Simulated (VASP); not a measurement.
Crystal: SnO.

```
Sn O
1.0
     3.10341    0.00000    0.00000
     0.00000    3.10341    0.00000
     0.00000    0.00000    3.10341
Sn O
1 1
Direct
  0.00000 0.00000 0.00000
  0.50000 0.50000 0.50000
```

Base run:

* Program: VASP 6.6.1
* Functional: r2SCAN
* Potentials or basis: VASP PAW PBE potentials, release 64 (Sn_d, O)
* Cutoff: 660 eV
* k mesh: 8 × 8 × 8
* Occupations: fermi-dirac, width 0.02 eV
* Spin: no spin polarisation

Its results: band gap on the k mesh 0.01 eV (least direct gap 0.18 eV); pressure 0.1 GPa.

Task: The run is repeated on the same cell with these changes: functional from r2SCAN to LDA; potentials or basis from VASP PAW PBE potentials, release 64 (Sn_d, O) to VASP PAW LDA potentials, release 64 (Sn_d, O); cutoff from 660 eV to 600 eV. What comes out?

Result: Band gap on the k mesh zero (bands 10 and 11 overlap by 0.18 eV); pressure -5.5 GPa.

Caveats: the structure was generated, so it needn't be the stable form of SnO; semilocal functionals underestimate gaps, and a narrow one can read as zero; spin-orbit coupling is left out, which moves the levels of the heavy elements; the PAW data sets were made with another functional, which shifts forces and pressure a little (at least some runs); the cell stands under tension (at least some runs).

A k mesh can miss the band edges.

Wall times with 2 atoms in the input: LDA single point, 21 s; r2SCAN single point, 88 s. They ran on one MPI rank of Intel Xeon 8481C. Launch command: `mpirun -np 1 vasp_std > vasp.out`. The times give a sense of scale, and aren't a controlled comparison. The hosts were shared with other jobs.
